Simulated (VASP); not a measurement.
# AlNi2 (P-3m1) in VASP: single point with r2SCAN

Aim: the single point of AlNi2 with r2SCAN.

Everything below comes from runs of VASP 6.6.1. Logs are shortened: lines on timing, memory, paths and dates and some standing lists are left out, and cuts for length are marked.

## Step 1: The cell of the first run

The structure is trigonal, space group P-3m1 (No. 164). Conventional cell: a = 3.974 Å, b = 3.974 Å, c = 4.904 Å, α = 90.00°, β = 90.00°, γ = 120.00°. Al (site symmetry 3m) has 11 Ni at 2.37 to 2.75 Å and 3 Al at 2.96 Å within 3.1 Å. Within 3.1 Å of Ni (site symmetry 3m) lie 5 Al at 2.37 to 2.48 Å and 9 Ni at 2.47 to 2.93 Å. Within 3.2 Å of Ni (site symmetry -3m) lie 8 Ni at 2.45 to 2.47 Å and 6 Al at 2.75 Å. Within 3.2 Å of Ni (site symmetry -3m) lie 8 Ni at 2.45 to 2.77 Å and 6 Al at 2.48 Å.

## Step 2: Single point, r2SCAN

Input file POSCAR:

```
AlNi2
1.0
    3.9740030242      0.0000000000      0.0000000000
   -1.9870015121      3.4415875737      0.0000000000
    0.0000000000      0.0000000000      4.9042588200
Al Ni
2 4
Direct
    0.3333333333      0.6666666667      0.1898740600
    0.6666666667      0.3333333333      0.8101259400
    0.3333333333      0.6666666667      0.6851100400
    0.6666666667      0.3333333333      0.3148899600
    0.0000000000      0.0000000000      0.5000000000
    0.0000000000      0.0000000000      0.0000000000
```

Input file INCAR.step1:

```
PREC = Accurate ; ENCUT = 520
ISMEAR = 0 ; SIGMA = 0.1
LREAL = F ; LASPH = T
NELM = 100 ; NBANDS = 32
GGA = PE ; ALGO = Normal
EDIFF = 1E-4 ; LWAVE = T
LCHARG = F
```

Input file INCAR.step2:

```
PREC = Accurate ; ENCUT = 520
EDIFF = 1E-6 ; ISMEAR = 0
SIGMA = 0.1 ; LREAL = F
LASPH = T ; NELM = 100
ALGO = Normal ; ISIF = 2
LWAVE = F ; LCHARG = T
METAGGA = R2SCAN ; LMIXTAU = T
LELF = T ; LVHAR = T
NBANDS = 32 ; ISTART = 1
```

Input file KPOINTS:

```
Automatic mesh
0
Gamma
  12 12 10
```

Potentials or basis: VASP PAW PBE potentials, release 64 (Al, Ni).

Run with:

```console
$ cat potpaw_PBE.64/Al/POTCAR potpaw_PBE.64/Ni/POTCAR > POTCAR
$ cp INCAR.step1 INCAR
$ mpirun -np 1 vasp_std > vasp.out
$ cp INCAR.step2 INCAR
$ mpirun -np 1 vasp_std > vasp.out
```

OUTCAR:

```text
PREC = Accurate
   ENCUT = 520
   EDIFF = 1E-6
   ISMEAR = 0
   LREAL = F
   LASPH = T
   NELM = 100
   ISIF = 2
   METAGGA = R2SCAN
   ISTART = 1

 ion  position               nearest neighbor table
   1  0.333  0.667  0.190-   4 2.37   4 2.37   4 2.37   3 2.43   3 2.48   6 2.48   6 2.48   6 2.48
                             5 2.75   5 2.75   5 2.75   2 2.96   2 2.96   2 2.96
   2  0.667  0.333  0.810-   3 2.37   3 2.37   3 2.37   4 2.43   4 2.48   6 2.48   6 2.48   6 2.48
                             5 2.75   5 2.75   5 2.75   1 2.96   1 2.96   1 2.96
   3  0.333  0.667  0.685-   2 2.37   2 2.37   2 2.37   1 2.43   5 2.47   5 2.47   5 2.47   1 2.48
                             6 2.77   6 2.77   6 2.77   4 2.93   4 2.93   4 2.93
   4  0.667  0.333  0.315-   1 2.37   1 2.37   1 2.37   2 2.43   5 2.47   5 2.47   5 2.47   2 2.48
                             6 2.77   6 2.77   6 2.77   3 2.93   3 2.93   3 2.93
   5  0.000  0.000  0.500-   6 2.45   6 2.45   3 2.47   4 2.47   4 2.47   3 2.47   4 2.47   3 2.47
                             1 2.75   2 2.75   1 2.75   2 2.75   2 2.75   1 2.75
   6  0.000  0.000  0.000-   5 2.45   5 2.45   1 2.48   2 2.48   2 2.48   1 2.48   2 2.48   1 2.48
                             3 2.77   4 2.77   4 2.77   3 2.77   3 2.77   4 2.77

  LATTYP: Found a hexagonal cell.
 ALAT       =     3.9740030242
 C/A-ratio  =     1.2340853266

  Lattice vectors:

 A1 = (   3.9740030242,   0.0000000000,   0.0000000000)
 A2 = (  -1.9870015121,   3.4415875737,   0.0000000000)
 A3 = (   0.0000000000,   0.0000000000,   4.9042588200)

Analysis of symmetry for initial positions (statically):
=====================================================================
 Subroutine PRICEL returns:
 Original cell was already a primitive cell.

 Routine SETGRP: Setting up the symmetry group for a
 hexagonal supercell.

 Subroutine GETGRP returns: Found 12 space group operations
 (whereof 12 operations were pure point group operations)
 out of a pool of 24 trial point group operations.

The static configuration has the point symmetry D_3d.

Analysis of symmetry for dynamics (positions and initial velocities):
=====================================================================
 Subroutine PRICEL returns:
 Original cell was already a primitive cell.

 Routine SETGRP: Setting up the symmetry group for a
 hexagonal supercell.

 Subroutine GETGRP returns: Found 12 space group operations
 (whereof 12 operations were pure point group operations)
 out of a pool of 24 trial point group operations.

The dynamic configuration has the point symmetry D_3d.

 Subroutine INISYM returns: Found 12 space group operations
 (whereof 12 operations are pure point group operations),
 and found     1 'primitive' translations

----------------------------------------------------------------------------------------

                                     Primitive cell

  volume of cell :      67.0750

  direct lattice vectors                    reciprocal lattice vectors
     3.974003024  0.000000000  0.000000000     0.251635440  0.145281789  0.000000000
    -1.987001512  3.441587574  0.000000000     0.000000000  0.290563578  0.000000000
     0.000000000  0.000000000  4.904258820     0.000000000  0.000000000  0.203904410

  length of vectors
     3.974003024  3.974003024  4.904258820     0.290563578  0.290563578  0.203904410

  position of ions in fractional coordinates (direct lattice)
     0.333333333  0.666666667  0.189874060
     0.666666667  0.333333333  0.810125940
     0.333333333  0.666666667  0.685110040
     0.666666667  0.333333333  0.314889960
     0.000000000  0.000000000  0.500000000
     0.000000000  0.000000000  0.000000000

  ion indices of the primitive-cell ions
   primitive index   ion index
                 1           1
                 2           2
                 3           3
                 4           4
                 5           5
                 6           6

----------------------------------------------------------------------------------------

 KPOINTS: Automatic mesh

Automatic generation of k-mesh.
 Grid dimensions read from file:
 generate k-points for:   12   12   10

 Generating k-lattice:

  Cartesian coordinates                     Fractional coordinates (reciprocal lattice)
     0.020969620  0.012106816  0.000000000     0.083333333  0.000000000  0.000000000
     0.000000000  0.024213632  0.000000000     0.000000000  0.083333333  0.000000000
     0.000000000  0.000000000  0.020390441     0.000000000  0.000000000  0.100000000

  Length of vectors
     0.024213632  0.024213632  0.020390441

  Shift w.r.t. Gamma in fractional coordinates (k-lattice)
     0.000000000  0.000000000  0.000000000

 Subroutine IBZKPT returns following result:
 ===========================================

 Found    162 irreducible k-points:

 Following reciprocal coordinates:
            Coordinates               Weight
  0.000000  0.000000  0.000000      1.000000
  0.083333  0.000000  0.000000      6.000000
  0.166667  0.000000  0.000000      6.000000
  0.250000  0.000000  0.000000      6.000000
  0.333333  0.000000  0.000000      6.000000
  0.416667  0.000000  0.000000      6.000000
[... 16 lines left out ...]
  0.166667  0.000000  0.100000      6.000000
  0.000000  0.166667  0.100000      6.000000
 [... further k-points ...]
   k-points           NKPTS =    162   k-points in BZ     NKDIM =    162   number of bands    NBANDS=     32
   number of dos      NEDOS =    301   number of ions     NIONS =      6
   total plane-waves  NPLWV =  32400
   dimension x,y,z NGX =    30 NGY =   30 NGZ =   36
   dimension x,y,z NGXF=    60 NGYF=   60 NGZF=   72
   ions per type =               2   4
   NGX,Y,Z   is equivalent  to a cutoff of  12.55, 12.55, 12.20 a.u.
   NGXF,Y,Z  is equivalent  to a cutoff of  25.10, 25.10, 24.41 a.u.
 SYSTEM =  unknown system
   PREC   = accura    normal or accurate (medium, high low for compatibility)
   ISTART =      1    job   : 0-new  1-cont  2-samecut
   ICHARG =      0    charge: 1-file 2-atom 10-const
   ISPIN  =      1    spin polarized calculation?
   LNONCOLLINEAR =      F non collinear calculations
   LSORBIT =      F    spin-orbit coupling
   LASPH  =      T    aspherical Exc in radial PAW
   ENCUT  =  520.0 eV  38.22 Ry    6.18 a.u.   7.39  7.39  9.12*2*pi/ulx,y,z
   NELM   =    100;   NELMIN=  2; NELMDL=  0     # of ELM steps
   EDIFF  = 0.1E-05   stopping-criterion for ELM
   LREAL  =      F    real-space projection
   EDIFFG = 0.1E-04   stopping-criterion for IOM
   NSW    =      0    number of steps for IOM
   IBRION =     -1    ionic relax: 0-MD 1-quasi-New 2-CG
   NFREE  =      0    steps in history (QN), initial steepest desc. (CG)
   ISIF   =      2    stress and relaxation
   ISYM   =      2    0-nonsym 1-usesym 2-fastsym
   POTIM  = 0.5000    time-step for ionic-motion
   TEBEG  =    0.0;   TEEND  =   0.0 temperature during run
   PSTRESS=    0.0 pullay stress
   NELECT =      46.0000    total number of electrons
   NUPDOWN=      -1.0000    fix difference up-down
   EMIN   =  10.00;   EMAX   =-10.00  energy-range for DOS
   EFERMI =   0.00;   METHOD = LEGACY
   ISMEAR =     0;   SIGMA  =   0.10  broadening in eV -4-tet -1-fermi 0-gaus
   EFERMI_NEDOS =   21; number of points for ismear=-14 and -15
   IALGO  =     38    algorithm
   IMIX   =      4    mixing-type and parameters
     AMIX     =   0.40;   BMIX     =  1.00
     AMIX_MAG =   1.60;   BMIX_MAG =  1.00
  volume/ion in A,a.u.               =      11.18        75.44
  Fermi-wavevector in a.u.,A,eV,Ry     =   1.443690  2.728179 28.357821  2.084241
  Thomas-Fermi vector in A             =   2.562069
   LORBIT       =      0    0 simple, 1 ext, 2 COOP (PROOUT), +10 PAW based schemes
   METAGGA = R2SCAN    functional components
   LHFCALC =     F    Hartree Fock is set to
   AEXX    =    0.0000 exact exchange contribution
   IVDW    =     0    specifies the selected vdW correction
   LEPSILON=     F    determine dielectric tensor
   LRPA    =     F    only Hartree local field effects (RPA)
 non-spin polarized calculation
 Gauss-broadening in eV      SIGMA  =   0.10
  energy-cutoff  :      520.00
  volume of cell :       67.07
 maximum number of plane-waves:      1827
 NGX is ok and might be reduce to    30

 number of electron      46.0000031 magnetization

 Free energy of the ion-electron system (eV)
  ---------------------------------------------------
  ext. energy  EPLUGINS =         0.00000000
  ---------------------------------------------------
  free energy    TOTEN  =       -64.26594703 eV

  energy without entropy =      -64.25146376  energy(sigma->0) =      -64.25870540

 E-fermi :   9.9320     XC(G=0): -13.6509

 val. band max:        9.9232499048   @ k =   0.3333   0.0000   0.3000
 cond. band min:       9.9429494541   @ k =   0.4167   0.0000   0.4000
 fundamental gap:      0.0196995493
 Fermi energy:         9.9319984178

 k-point     1 :       0.0000    0.0000    0.0000
  band No.  band energies     occupation
      1      -1.2031      2.00000
      2       4.4317      2.00000
      3       4.5603      2.00000
      4       5.9133      2.00000
      5       5.9133      2.00000
      6       6.4513      2.00000
[... 24 lines left out ...]
     31      17.1873      0.00000
     32      17.3463      0.00000

 k-point     2 :       0.0833    0.0000    0.0000
  band No.  band energies     occupation
      1      -1.1081      2.00000
      2       4.4357      2.00000
      3       4.6241      2.00000
      4       5.9212      2.00000
      5       5.9519      2.00000
      6       6.4181      2.00000
[... 24 lines left out ...]
     31      17.1204      0.00000
     32      17.8292      0.00000

 k-point     3 :       0.1667    0.0000    0.0000
  band No.  band energies     occupation
      1      -0.8253      2.00000
      2       4.4287      2.00000
      3       4.8083      2.00000
      4       5.8400      2.00000
      5       6.0631      2.00000
      6       6.2065      2.00000
[... 24 lines left out ...]
     31      17.2556      0.00000
     32      17.8680      0.00000

 k-point     4 :       0.2500    0.0000    0.0000
  band No.  band energies     occupation
      1      -0.3608      2.00000
      2       4.3242      2.00000
      3       5.0805      2.00000
      4       5.3919      2.00000
      5       6.0503      2.00000
      6       6.2298      2.00000
[... 24 lines left out ...]
     31      17.4652      0.00000
     32      17.7316      0.00000

 k-point     5 :       0.3333    0.0000    0.0000
  band No.  band energies     occupation
      1       0.2735      2.00000
      2       3.8554      2.00000
      3       4.9056      2.00000
      4       5.4561      2.00000
      5       5.9914      2.00000
      6       6.4161      2.00000
[... 584 lines left out ...]
     31      17.2447      0.00000
     32      17.9384      0.00000

 k-point    22 :       0.0000    0.0833    0.1000
  band No.  band energies     occupation
      1      -1.0425      2.00000
      2       3.7529      2.00000
      3       5.1285      2.00000
      4       5.9340      2.00000
      5       5.9752      2.00000
      6       6.4024      2.00000
[... 24 lines left out ...]
     31      17.0850      0.00000
     32      17.7536      0.00000

 k-point    23 :       0.1667    0.0000    0.1000
  band No.  band energies     occupation
      1      -0.7604      2.00000
      2       3.8986      2.00000
      3       5.1058      2.00000
      4       5.9790      2.00000
      5       6.0327      2.00000
      6       6.1248      2.00000
[... 24 lines left out ...]
     31      17.2862      0.00000
     32      18.2168      0.00000

 k-point    24 :       0.0000    0.1667    0.1000
  band No.  band energies     occupation
      1      -0.7604      2.00000
      2       3.9167      2.00000
      3       5.0466      2.00000
      4       5.9120      2.00000
      5       6.1026      2.00000
      6       6.3290      2.00000
[... 24 lines left out ...]
     31      17.1667      0.00000
     32      17.4748      0.00000

 [... further k-points ...]

------------------------ aborting loop because EDIFF is reached ----------------------------------------

  FORCE on cell =-STRESS in cart. coord.  units (eV):
  Direction    XX          YY          ZZ          XY          YZ          ZX
  --------------------------------------------------------------------------------------
  -------------------------------------------------------------------------------------
  Total        0.2933571      0.2933571      0.2443788      0.0000000     -0.0000000      0.0000000
  in kB        7.0072378      7.0072378      5.8373221      0.0000000     -0.0000000      0.0000000
  external PRESSURE =       6.6172659 kB  Pullay stress =       0.0000000 kB

 VOLUME and BASIS-vectors are now :
 -----------------------------------------------------------------------------
  energy-cutoff  :      520.00
  volume of cell :       67.07
      direct lattice vectors                 reciprocal lattice vectors
     3.974003024  0.000000000  0.000000000     0.251635440  0.145281789  0.000000000
    -1.987001512  3.441587574  0.000000000     0.000000000  0.290563578  0.000000000
     0.000000000  0.000000000  4.904258820     0.000000000  0.000000000  0.203904410

 POSITION                                       TOTAL-FORCE (eV/Angst)
 -----------------------------------------------------------------------------------
     -0.00000      2.29439      0.93119         0.000000     -0.000000     -0.001198
      1.98700      1.14720      3.97307        -0.000000      0.000000      0.001198
     -0.00000      2.29439      3.35996         0.000000     -0.000000     -0.004134
      1.98700      1.14720      1.54430        -0.000000      0.000000      0.004134
      0.00000      0.00000      2.45213        -0.000000      0.000000      0.000000
      0.00000      0.00000      0.00000        -0.000000      0.000000      0.000000
 -----------------------------------------------------------------------------------
    total drift:                                0.000000     -0.000000      0.000000

  FREE ENERGIE OF THE ION-ELECTRON SYSTEM (eV)
  ---------------------------------------------------
  free  energy   TOTEN  =       -64.2659470311 eV

  energy  without entropy=      -64.2514637611  energy(sigma->0) =      -64.25870540
```

Wall time 42 min (1 thread of Intel Xeon 8259CL, shared host); peak memory 0.38 GiB.

What came out:

```
Free energy            : -64.2659 eV
Pressure               : 0.7 GPa
Largest force          : 0.004 eV/Å
Band gap on the k mesh : zero (bands 23 and 24 overlap by 4.40 eV)
```

Forces in eV/Å, atoms in the order of the input:
```
Al   0.000  0.000 -0.001
Al   0.000  0.000  0.001
Ni   0.000  0.000 -0.004
Ni   0.000  0.000  0.004
Ni   0.000  0.000  0.000
Ni   0.000  0.000  0.000
```

Caveat: the PAW data sets were made with another functional, which shifts forces and pressure a little.
